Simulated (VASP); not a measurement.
# HgS (P3_221) in VASP: notebook

Runs on HgS. Level: PBE. Tasks: single point.

Program: VASP 6.6.1. These are calculated values, not measurements. Logs are shortened: lines on timing, memory, paths and dates and some standing lists are left out, and cuts for length are marked.

**1. The cell of the first run**

It takes space group P3_221 (No. 154, trigonal). Conventional cell: a = 4.145 Å, b = 4.145 Å, c = 9.496 Å, α = 90.00°, β = 90.00°, γ = 120.00°. Hg (site symmetry 2) has 4 S at 2.37 to 3.09 Å within 3.1 Å. Within 3.1 Å of S (site symmetry 2) lie 4 Hg at 2.37 to 3.09 Å.

**2. Single point, PBE**

The input, INCAR:

```
  PREC = Accurate
  ENCUT = 500
  EDIFF = 1E-6
  ISMEAR = 0
  SIGMA = 0.01
  LREAL = F
  LASPH = T
  NELM = 120
  ALGO = Normal
  ISIF = 2
  LWAVE = F
  LCHARG = F
  GGA = PE
  NBANDS = 36
  GGA_COMPAT = F
```

The input, KPOINTS:

```
regular mesh
0
Gamma
  5 5 2
```

The input, POSCAR:

```
HgS
1.0
    4.1450000000      0.0000000000      0.0000000000
   -2.0725000000      3.5896750000      0.0000000000
    0.0000000000      0.0000000000      9.4960000000
Hg S
3 3
Direct
    0.7198000000      0.0000000000      0.6666666667
    0.0000000000      0.7198000000      0.3333333333
    0.2802000000      0.2802000000      0.0000000000
    0.4889000000      0.0000000000      0.1666666667
    0.0000000000      0.4889000000      0.8333333333
    0.5111000000      0.5111000000      0.5000000000
```

Potentials or basis: VASP PAW PBE potentials, release 64 (Hg, S).

Command:

```console
> cat potpaw_PBE.64/Hg/POTCAR potpaw_PBE.64/S/POTCAR > POTCAR
> mpirun -np 1 vasp_std > vasp.out
```

OUTCAR:

```text
PREC = Accurate
   ENCUT = 500
   EDIFF = 1E-6
   ISMEAR = 0
   LREAL = F
   LASPH = T
   NELM = 120
   ISIF = 2
   GGA = PE

 ion  position               nearest neighbor table
   1  0.720  0.000  0.667-   5 2.37   6 2.37   5 3.09   6 3.09   5 3.29   6 3.29   3 3.75   2 3.75

   2  0.000  0.720  0.333-   4 2.37   6 2.37   4 3.09   6 3.09   6 3.29   4 3.29   3 3.75   1 3.75

   3  0.280  0.280  0.000-   4 2.37   5 2.37   4 3.09   5 3.09   5 3.29   4 3.29   2 3.75   1 3.75

   4  0.489  0.000  0.167-   2 2.37   3 2.37   2 3.09   3 3.09   2 3.29   3 3.29
   5  0.000  0.489  0.833-   1 2.37   3 2.37   1 3.09   3 3.09   3 3.29   1 3.29
   6  0.511  0.511  0.500-   1 2.37   2 2.37   1 3.09   2 3.09   2 3.29   1 3.29

  LATTYP: Found a hexagonal cell.
 ALAT       =     4.1450000000
 C/A-ratio  =     2.2909529554

  Lattice vectors:

 A1 = (   4.1450000000,   0.0000000000,   0.0000000000)
 A2 = (  -2.0725000000,   3.5896750000,   0.0000000000)
 A3 = (   0.0000000000,   0.0000000000,   9.4960000000)

Analysis of symmetry for initial positions (statically):
=====================================================================
 Subroutine PRICEL returns:
 Original cell was already a primitive cell.

 Routine SETGRP: Setting up the symmetry group for a
 hexagonal supercell.

 Subroutine GETGRP returns: Found  6 space group operations
 (whereof  2 operations were pure point group operations)
 out of a pool of 24 trial point group operations.

The static configuration has the point symmetry C_2 .
 The point group associated with its full space group is D_3 .

Analysis of symmetry for dynamics (positions and initial velocities):
=====================================================================
 Subroutine PRICEL returns:
 Original cell was already a primitive cell.

 Routine SETGRP: Setting up the symmetry group for a
 hexagonal supercell.

 Subroutine GETGRP returns: Found  6 space group operations
 (whereof  2 operations were pure point group operations)
 out of a pool of 24 trial point group operations.

The dynamic configuration has the point symmetry C_2 .
 The point group associated with its full space group is D_3 .

 Subroutine INISYM returns: Found  6 space group operations
 (whereof  2 operations are pure point group operations),
 and found     1 'primitive' translations

----------------------------------------------------------------------------------------

                                     Primitive cell

  volume of cell :     141.2929

  direct lattice vectors                    reciprocal lattice vectors
     4.145000000  0.000000000  0.000000000     0.241254524  0.139288376  0.000000000
    -2.072500000  3.589675000  0.000000000     0.000000000  0.278576751  0.000000000
     0.000000000  0.000000000  9.496000000     0.000000000  0.000000000  0.105307498

  length of vectors
     4.145000000  4.144999741  9.496000000     0.278576734  0.278576751  0.105307498

  position of ions in fractional coordinates (direct lattice)
     0.719800000  0.000000000  0.666666667
     0.000000000  0.719800000  0.333333333
     0.280200000  0.280200000  0.000000000
     0.488900000  0.000000000  0.166666667
     0.000000000  0.488900000  0.833333333
     0.511100000  0.511100000  0.500000000

  ion indices of the primitive-cell ions
   primitive index   ion index
                 1           1
                 2           2
                 3           3
                 4           4
                 5           5
                 6           6

----------------------------------------------------------------------------------------

 KPOINTS: regular mesh

Automatic generation of k-mesh.
 Grid dimensions read from file:
 generate k-points for:    5    5    2

 Generating k-lattice:

  Cartesian coordinates                     Fractional coordinates (reciprocal lattice)
     0.048250905  0.027857675  0.000000000     0.200000000  0.000000000  0.000000000
     0.000000000  0.055715350  0.000000000     0.000000000  0.200000000  0.000000000
     0.000000000  0.000000000  0.052653749     0.000000000  0.000000000  0.500000000

  Length of vectors
     0.055715347  0.055715350  0.052653749

  Shift w.r.t. Gamma in fractional coordinates (k-lattice)
     0.000000000  0.000000000  0.000000000

 Subroutine IBZKPT returns following result:
 ===========================================

 Found     10 irreducible k-points:

 Following reciprocal coordinates:
            Coordinates               Weight
  0.000000  0.000000  0.000000      1.000000
  0.200000  0.000000  0.000000      6.000000
  0.400000  0.000000  0.000000      6.000000
  0.200000  0.200000  0.000000      6.000000
  0.400000  0.200000  0.000000      6.000000
  0.000000  0.000000  0.500000      1.000000
  0.200000  0.000000  0.500000      6.000000
  0.400000  0.000000  0.500000      6.000000
  0.200000  0.200000  0.500000      6.000000
  0.400000  0.200000  0.500000      6.000000
   k-points           NKPTS =     10   k-points in BZ     NKDIM =     10   number of bands    NBANDS=     36
   number of dos      NEDOS =    301   number of ions     NIONS =      6
   total plane-waves  NPLWV =  63000
   dimension x,y,z NGX =    30 NGY =   30 NGZ =   70
   dimension x,y,z NGXF=    60 NGYF=   60 NGZF=  140
   ions per type =               3   3
   NGX,Y,Z   is equivalent  to a cutoff of  12.03, 12.03, 12.25 a.u.
   NGXF,Y,Z  is equivalent  to a cutoff of  24.06, 24.06, 24.51 a.u.
 SYSTEM =  unknown system
   PREC   = accura    normal or accurate (medium, high low for compatibility)
   ISTART =      0    job   : 0-new  1-cont  2-samecut
   ICHARG =      2    charge: 1-file 2-atom 10-const
   ISPIN  =      1    spin polarized calculation?
   LNONCOLLINEAR =      F non collinear calculations
   LSORBIT =      F    spin-orbit coupling
   LASPH  =      T    aspherical Exc in radial PAW
   ENCUT  =  500.0 eV  36.75 Ry    6.06 a.u.   7.56  7.56 17.31*2*pi/ulx,y,z
   NELM   =    120;   NELMIN=  2; NELMDL= -5     # of ELM steps
   EDIFF  = 0.1E-05   stopping-criterion for ELM
   LREAL  =      F    real-space projection
   EDIFFG = 0.1E-04   stopping-criterion for IOM
   NSW    =      0    number of steps for IOM
   IBRION =     -1    ionic relax: 0-MD 1-quasi-New 2-CG
   NFREE  =      0    steps in history (QN), initial steepest desc. (CG)
   ISIF   =      2    stress and relaxation
   ISYM   =      2    0-nonsym 1-usesym 2-fastsym
   POTIM  = 0.5000    time-step for ionic-motion
   TEBEG  =    0.0;   TEEND  =   0.0 temperature during run
   PSTRESS=    0.0 pullay stress
   NELECT =      54.0000    total number of electrons
   NUPDOWN=      -1.0000    fix difference up-down
   EMIN   =  10.00;   EMAX   =-10.00  energy-range for DOS
   EFERMI =   0.00;   METHOD = LEGACY
   ISMEAR =     0;   SIGMA  =   0.01  broadening in eV -4-tet -1-fermi 0-gaus
   EFERMI_NEDOS =   21; number of points for ismear=-14 and -15
   IALGO  =     38    algorithm
   IMIX   =      4    mixing-type and parameters
     AMIX     =   0.40;   BMIX     =  1.00
     AMIX_MAG =   1.60;   BMIX_MAG =  1.00
  volume/ion in A,a.u.               =      23.55       158.92
  Fermi-wavevector in a.u.,A,eV,Ry     =   1.188044  2.245078 19.203932  1.411449
  Thomas-Fermi vector in A             =   2.324182
   LORBIT       =      0    0 simple, 1 ext, 2 COOP (PROOUT), +10 PAW based schemes
   GGA     = PE    functional components
   LHFCALC =     F    Hartree Fock is set to
   AEXX    =    0.0000 exact exchange contribution
   IVDW    =     0    specifies the selected vdW correction
   LEPSILON=     F    determine dielectric tensor
   LRPA    =     F    only Hartree local field effects (RPA)
 non-spin polarized calculation
 Gauss-broadening in eV      SIGMA  =   0.01
  energy-cutoff  :      500.00
  volume of cell :      141.29
 maximum number of plane-waves:      3617
 NGX is ok and might be reduce to    30
   NGX = 15   NGY = 15   NGZ = 35

 number of electron      54.0000005 magnetization

 Free energy of the ion-electron system (eV)
  ---------------------------------------------------
  ext. energy  EPLUGINS =         0.00000000
  ---------------------------------------------------
  free energy    TOTEN  =       -13.45605987 eV

  energy without entropy =      -13.45605987  energy(sigma->0) =      -13.45605987

 E-fermi :   2.4030     XC(G=0):  -9.7702

 val. band max:        2.3033516017   @ k =   0.0000   0.0000   0.0000
 cond. band min:       3.7683916436   @ k =   0.0000   0.0000   0.0000
 fundamental gap:      1.4650400419
 Fermi energy:         2.4029577187

 k-point     1 :       0.0000    0.0000    0.0000
  band No.  band energies     occupation
      1     -11.0103      2.00000
      2     -10.0420      2.00000
      3     -10.0420      2.00000
      4      -4.9623      2.00000
      5      -4.9623      2.00000
      6      -4.4956      2.00000
[... 28 lines left out ...]
     35       8.9919      0.00000
     36       9.9547      0.00000

 k-point     2 :       0.2000    0.0000    0.0000
  band No.  band energies     occupation
      1     -10.8308      2.00000
      2     -10.0226      2.00000
      3      -9.9668      2.00000
      4      -5.0222      2.00000
      5      -4.9802      2.00000
      6      -4.4626      2.00000
[... 28 lines left out ...]
     35       9.0434      0.00000
     36       9.3707      0.00000

 k-point     3 :       0.4000    0.0000    0.0000
  band No.  band energies     occupation
      1     -10.5007      2.00000
      2     -10.0040      2.00000
      3      -9.8391      2.00000
      4      -5.0045      2.00000
      5      -4.9256      2.00000
      6      -4.4828      2.00000
[... 28 lines left out ...]
     35       9.4185      0.00000
     36       9.5968      0.00000

 k-point     4 :       0.2000    0.2000    0.0000
  band No.  band energies     occupation
      1     -10.5693      2.00000
      2      -9.9797      2.00000
      3      -9.8930      2.00000
      4      -5.0185      2.00000
      5      -4.9607      2.00000
      6      -4.3594      2.00000
[... 28 lines left out ...]
     35       8.9704      0.00000
     36       9.4830      0.00000

 k-point     5 :       0.4000    0.2000    0.0000
  band No.  band energies     occupation
      1     -10.3855      2.00000
      2      -9.9559      2.00000
      3      -9.8541      2.00000
      4      -4.9886      2.00000
      5      -4.9446      2.00000
      6      -4.3720      2.00000
[... 28 lines left out ...]
     35       8.9857      0.00000
     36       9.8265      0.00000

 k-point     6 :       0.0000    0.0000    0.5000
  band No.  band energies     occupation
      1     -10.7338      2.00000
      2     -10.7338      2.00000
      3      -9.5653      2.00000
      4      -5.5553      2.00000
      5      -4.6114      2.00000
      6      -4.6114      2.00000
[... 28 lines left out ...]
     35       9.0206      0.00000
     36       9.9279      0.00000

 k-point     7 :       0.2000    0.0000    0.5000
  band No.  band energies     occupation
      1     -10.6064      2.00000
      2     -10.5673      2.00000
      3      -9.6098      2.00000
      4      -5.4800      2.00000
      5      -4.5626      2.00000
      6      -4.4322      2.00000
[... 28 lines left out ...]
     35       9.1407      0.00000
     36       9.5010      0.00000

 k-point     8 :       0.4000    0.0000    0.5000
  band No.  band energies     occupation
      1     -10.3893      2.00000
      2     -10.2639      2.00000
      3      -9.6777      2.00000
      4      -5.3938      2.00000
      5      -4.5390      2.00000
      6      -4.4606      2.00000
[... 28 lines left out ...]
     35       9.4958      0.00000
     36       9.7337      0.00000

 k-point     9 :       0.2000    0.2000    0.5000
  band No.  band energies     occupation
      1     -10.4135      2.00000
      2     -10.3456      2.00000
      3      -9.6664      2.00000
      4      -5.4050      2.00000
      5      -4.4644      2.00000
      6      -4.4260      2.00000
[... 28 lines left out ...]
     35       9.2466      0.00000
     36       9.5279      0.00000

 k-point    10 :       0.4000    0.2000    0.5000
  band No.  band energies     occupation
      1     -10.2809      2.00000
      2     -10.2000      2.00000
      3      -9.7049      2.00000
      4      -5.3668      2.00000
      5      -4.4534      2.00000
      6      -4.4383      2.00000
[... 28 lines left out ...]
     35       9.0247      0.00000
     36       9.8767      0.00000

------------------------ aborting loop because EDIFF is reached ----------------------------------------

  FORCE on cell =-STRESS in cart. coord.  units (eV):
  Direction    XX          YY          ZZ          XY          YZ          ZX
  --------------------------------------------------------------------------------------
  -------------------------------------------------------------------------------------
  Total        3.9148975      3.9148968      4.4319476      0.0000000      0.0000000      0.0000000
  in kB       44.3926023     44.3925950     50.2556422      0.0000000      0.0000000      0.0000000
  external PRESSURE =      46.3469465 kB  Pullay stress =       0.0000000 kB

 VOLUME and BASIS-vectors are now :
 -----------------------------------------------------------------------------
  energy-cutoff  :      500.00
  volume of cell :      141.29
      direct lattice vectors                 reciprocal lattice vectors
     4.145000000  0.000000000  0.000000000     0.241254524  0.139288376  0.000000000
    -2.072500000  3.589675000  0.000000000     0.000000000  0.278576751  0.000000000
     0.000000000  0.000000000  9.496000000     0.000000000  0.000000000  0.105307498

 POSITION                                       TOTAL-FORCE (eV/Angst)
 -----------------------------------------------------------------------------------
      2.98357      0.00000      6.33067         0.004756     -0.000000     -0.000000
     -1.49179      2.58385      3.16533        -0.002378      0.004119      0.000000
      0.58071      1.00583      0.00000        -0.002378     -0.004119     -0.000000
      2.02649      0.00000      1.58267         0.417105      0.000000     -0.000000
     -1.01325      1.75499      7.91333        -0.208553      0.361224      0.000000
      1.05925      1.83468      4.74800        -0.208553     -0.361224     -0.000000
 -----------------------------------------------------------------------------------
    total drift:                               -0.000004     -0.000007     -0.000000

  FREE ENERGIE OF THE ION-ELECTRON SYSTEM (eV)
  ---------------------------------------------------
  free  energy   TOTEN  =       -13.4560598726 eV

  energy  without entropy=      -13.4560598726  energy(sigma->0) =      -13.45605987
```

Run time: 35 s. Hardware: 1 thread of Intel Xeon Platinum 8124M at 3.00GHz (Skylake/Cascade Lake), shared host; peak memory 0.25 GiB.

Results:

- Free energy: -13.4561 eV
- Pressure: 4.6 GPa
- Largest force: 0.417 eV/Å
- Band gap on the k mesh: 1.47 eV

Forces in eV/Å, atoms in the order of the input:
```
Hg   0.005  0.000  0.000
Hg  -0.002  0.004  0.000
Hg  -0.002 -0.004  0.000
S    0.417  0.000  0.000
S   -0.209  0.361  0.000
S   -0.209 -0.361  0.000
```

Stress tensor (GPa, compression positive):
```
4.44 0.00 0.00
0.00 4.44 0.00
0.00 0.00 5.03
```

Caveat: the cell stands under pressure; spin-orbit coupling is left out, which moves the levels of the heavy elements.

**3. Single point, PBE**

This run uses another cell than the first one, of 24.18 Å³/atom.

The input, INCAR:

```
SYSTEM = HgS
PREC = Accurate
ENCUT = 500
EDIFF = 1E-6
ISMEAR = 0
SIGMA = 0.01
LREAL = .FALSE.
LASPH = .TRUE.
NELM = 120
ALGO = Normal
ISIF = 2
LWAVE = .FALSE.
LCHARG = .TRUE.
GGA = PE
LELF = .TRUE.
LVHAR = .TRUE.
NBANDS = 36
GGA_COMPAT = .FALSE.
```

The input, KPOINTS:

```
Automatic mesh
0
G
  5 5 2
  0 0 0
```

Changes to POSCAR since step 2:

```diff
@@ -2,5 +2,5 @@
 1.0
-    4.1450000000      0.0000000000      0.0000000000
-   -2.0725000000      3.5896750000      0.0000000000
-    0.0000000000      0.0000000000      9.4960000000
+    4.1815217056      0.0000000000      0.0000000000
+   -2.0907608528      3.6213037222      0.0000000000
+    0.0000000000      0.0000000000      9.5796695094
 Hg S
```

Potentials or basis: VASP PAW PBE potentials, release 64 (Hg, S).

Command:

```console
> cat potpaw_PBE.64/Hg/POTCAR potpaw_PBE.64/S/POTCAR > POTCAR
> mpirun -np 1 vasp_std > vasp.out
```

Run time: 42 s. Hardware: 1 thread of Intel Xeon Platinum 8124M at 3.00GHz (Skylake/Cascade Lake), shared host; peak memory 0.25 GiB.

Results (log left out):

```
Free energy            : -13.5451 eV
Pressure               : 2.8 GPa
Largest force          : 0.188 eV/Å
Band gap on the k mesh : 1.38 eV
```

Forces in eV/Å, atoms in the order of the input:
```
Hg   0.026  0.000  0.000
Hg  -0.013  0.023  0.000
Hg  -0.013 -0.023  0.000
S    0.188  0.000  0.000
S   -0.094  0.163  0.000
S   -0.094 -0.163  0.000
```

Levels at points of the mesh, in eV from the valence-band top:
| k point | band 25 | band 26 | band 27 | band 28 | band 29 | band 30 |
| --- | --- | --- | --- | --- | --- | --- |
| (0.00, 0.00, 0.00) | -0.28 | 0.00 | 0.00 | 1.38 | 3.36 | 3.36 |
| (0.00, 0.00, 0.50) | -0.05 | -0.01 | -0.01 | 2.28 | 2.28 | 3.12 |

Caveat: spin-orbit coupling is left out, which moves the levels of the heavy elements.

**4. Single point, PBE**

This run uses another cell than the first one, of 24.80 Å³/atom.

The input, INCAR:

```
SYSTEM = HgS
PREC = Accurate ; ENCUT = 500
EDIFF = 1E-6 ; ISMEAR = 0
SIGMA = 0.01 ; LREAL = .FALSE.
LASPH = .TRUE. ; NELM = 120
ALGO = Normal ; ISIF = 2
LWAVE = .FALSE. ; LCHARG = .FALSE.
GGA = PE ; NBANDS = 36
GGA_COMPAT = .FALSE.
```

The input, KPOINTS:

```
regular mesh
0
G
  5 5 2
  0 0 0
```

Changes to POSCAR since step 3:

```diff
@@ -2,5 +2,5 @@
 1.0
-    4.1815217056      0.0000000000      0.0000000000
-   -2.0907608528      3.6213037222      0.0000000000
-    0.0000000000      0.0000000000      9.5796695094
+    4.2174163515      0.0000000000      0.0000000000
+   -2.1087081757      3.6523893948      0.0000000000
+    0.0000000000      0.0000000000      9.6619024544
 Hg S
```

Command:

```console
> cat potpaw_PBE.64/Hg/POTCAR potpaw_PBE.64/S/POTCAR > POTCAR
> mpirun -np 1 vasp_std > vasp.out
```

Wall time 37 s (1 thread of Intel Xeon Platinum 8124M at 3.00GHz (Skylake/Cascade Lake), shared host); peak memory 0.26 GiB.

The run converged. Its results:

```
Free energy            : -13.5923 eV
Pressure               : 1.1 GPa
Largest force          : 0.045 eV/Å
Band gap on the k mesh : 1.30 eV
```

Forces on the atoms (eV/Å):
```
Hg   0.045  0.000  0.000
Hg  -0.023  0.039  0.000
Hg  -0.023 -0.039  0.000
S   -0.018  0.000  0.000
S    0.009 -0.015  0.000
S    0.009  0.015  0.000
```

Stress tensor (GPa, compression positive):
```
1.29 0.00 0.00
0.00 1.29 0.00
0.00 0.00 0.81
```

Levels at points of the mesh, in eV from the valence-band top:
| k point | band 25 | band 26 | band 27 | band 28 | band 29 | band 30 |
| --- | --- | --- | --- | --- | --- | --- |
| (0.00, 0.00, 0.00) | -0.26 | 0.00 | 0.00 | 1.30 | 3.31 | 3.31 |
| (0.00, 0.00, 0.50) | -0.04 | -0.02 | -0.02 | 2.19 | 2.19 | 3.17 |

Caveat: spin-orbit coupling is left out, which moves the levels of the heavy elements.

(Part 1 of 2 ends here.)
